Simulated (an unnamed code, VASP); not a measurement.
# One calculation of Co4F, two programs

File INCAR:

```
PREC = Accurate
ENCUT = 520
EDIFF = 1E-7
ISMEAR = 0
SIGMA = 0.1
LREAL = F
LASPH = T
NELM = 150
ALGO = Normal
ISIF = 2
LWAVE = F
LCHARG = F
ISPIN = 2
MAGMOM = 3 3 3 3 0
LORBIT = 11
LMAXMIX = 4
GGA = PE
NBANDS = 34
```

File KPOINTS:

```
Automatic mesh
0
Gamma
  6 6 4
```

Contents of POSCAR:

```
Co4F
1.0
    4.0176483000      0.0000000000      0.0000000000
   -2.0088241500      3.4793854900      0.0000000000
    0.0000000000      0.0000000000      4.6686113100
Co F
4 1
Direct
    0.5000000000      0.0000000000      0.5000000000
    0.0000000000      0.5000000000      0.5000000000
    0.5000000000      0.5000000000      0.5000000000
    0.0000000000      0.0000000000      0.0000000000
    0.0000000000      0.0000000000      0.5000000000
```

Input for the unnamed code:

```yaml
crystal:
  lattice:
    - [4.0176483, 0.0, 0.0]
    - [-2.00882415, 3.47938549, 0.0]
    - [0.0, 0.0, 4.66861131]
  atoms:
    - { symbol: Co, position: [0.5, 0.0, 0.5], spin: 3.0 }
    - { symbol: Co, position: [0.0, 0.5, 0.5], spin: 3.0 }
    - { symbol: Co, position: [0.5, 0.5, 0.5], spin: 3.0 }
    - { symbol: Co, position: [0.0, 0.0, 0.0], spin: 3.0 }
    - { symbol: F, position: [0.0, 0.0, 0.5] }
basis:
  ecutwfc: 420
kpoints:
  mp_grid: { grid: [6, 6, 4] }
hamiltonian:
  xc: pbe
scf:
  occupations: { method: gaussian, width: 0.1 }
  lower_state_search: "off"
output:
  forces: true
  stress: true
  eigenvalues: true
  populations: true
magnetization:
  spin_polarized: true
```

Alike in both runs: task single point; functional PBE; k mesh 6 × 6 × 4; occupations gaussian, width 0.1 eV; collinear spin.

|  | VASP | unnamed code |
| --- | --- | --- |
| version | VASP 6.6.1 | unnamed code |
| potentials or method | VASP PAW PBE potentials, release 64 (Co, F) | scalar-relativistic, plane waves, PAW |
| plane-wave cutoff (eV) | 520 | 420 |
| valence electrons in the cell | 43 | 75 |

|  | VASP | unnamed code | unnamed code less VASP |
| --- | --- | --- | --- |
| gap on the k mesh at the Fermi level (eV) | none | none | - |
| net moment per atom (μB) | 1.27 | 1.27 | 0.000 |
| size of the moment on the site where the two differ most (μB) | 2.06 | 2.03 | -0.029 |

Site moments also hang on the region over which each program counts them. A gap of «none» marks a metal or a gap that the smearing closes. VASP's potentials hold 43 valence electrons a cell and the unnamed code's 75, so a difference there can come from the potentials and not from the codes.

Run times:

- unnamed code: 36 s of wall time on 1 thread of an Arm Neoverse N1, started by `dft run input.yaml --threads 1 --pin off --max-ram 2560MiB --backend cpu --events-out ev --progress --plain --runs-dir out`.

Each run was timed once on a shared host, so it is rough. A time includes anything else that the run computed. The unnamed code was a development build.
